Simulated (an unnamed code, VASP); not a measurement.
# One calculation of KI, two programs

Contents of POSCAR:

```
KI
1.0
    0.0000000000      3.5442850250      3.5442850250
    3.5442850250      0.0000000000      3.5442850250
    3.5442850250      3.5442850250      0.0000000000
K I
1 1
Direct
    0.0000000000      0.0000000000      0.0000000000
    0.5000000000      0.5000000000      0.5000000000
```

INCAR.step1

```
  ALGO = Normal
  EDIFF = 1E-5
  ENCUT = 520
  GGA = PE
  ISIF = 2
  ISMEAR = 0
  LASPH = True
  LCHARG = False
  LREAL = False
  LWAVE = True
  NBANDS = 15
  NELM = 100
  PREC = Accurate
  SIGMA = 0.01
```

INCAR.step2

```
  AEXX = 0.75
  ALGO = Normal
  EDIFF = 1E-6
  ENCUT = 520
  GGA = PE
  HFSCREEN = 0.3
  ISIF = 2
  ISMEAR = 0
  ISTART = 1
  LASPH = True
  LCHARG = False
  LHFCALC = True
  LREAL = False
  LWAVE = False
  NBANDS = 15
  NELM = 100
  PREC = Accurate
  PRECFOCK = Normal
  SIGMA = 0.01
```

Contents of KPOINTS:

```
k-points
0
Gamma
  4 4 4
```

Input for the unnamed code:

```yaml
crystal:
  lattice:
    - [0.0, 3.544285025, 3.544285025]
    - [3.544285025, 0.0, 3.544285025]
    - [3.544285025, 3.544285025, 0.0]
  atoms:
    - { symbol: K, position: [0.0, 0.0, 0.0] }
    - { symbol: I, position: [0.5, 0.5, 0.5] }
kpoints:
  mp_grid: { grid: [4, 4, 4] }
hamiltonian:
  xc: { exchange: pbe, correlation: pbe, exx: { coeff: 0.75, omega: 0.3 } }
scf:
  occupations: { method: fixed }
  n_extra_bands: 4
output:
  forces: true
  stress: true
  eigenvalues: true
```

Alike in both runs: task single point; functional PBE-based screened hybrid with a share of 0.75 of exact exchange and HFSCREEN = 0.3; k mesh 4 × 4 × 4; no spin polarisation.

|  | VASP | unnamed code |
| --- | --- | --- |
| version | VASP 6.6.1 | unnamed code |
| potentials or method | VASP PAW PBE potentials, release 64 (K_sv, I) | plane waves |
| plane-wave cutoff (eV) | 520 | 420 |
| occupations | gaussian, width 0.01 eV | fixed |
| valence electrons in the cell | 16 | 26 |

```tsv
	VASP	unnamed code	unnamed code less VASP
gap on the k mesh at the Fermi level (eV)	6.35	6.37	+0.017
pressure (GPa)	-0.1	-0.1	+0.04
```

VASP's potentials were made for PBE, not for PBE-based screened hybrid. VASP's potentials hold 16 valence electrons a cell and the unnamed code's 26, so a difference there can come from the potentials and not from the codes. The unnamed code's warnings: stress exchange threshold loose, stress scf threshold loose.

Neither program's run includes spin-orbit coupling.

Run times:

- unnamed code: 36 s of wall time on 4 threads (processor not recorded), started by `dft run input.yaml --threads 4 --pin off --max-ram 3686MiB --backend cpu --events-out ev --progress --plain --runs-dir out`.

Each run was timed once on a host shared with other jobs, which can slow it. A time includes anything else that the run computed. The unnamed code was a development build. These times show the scale of the cost.
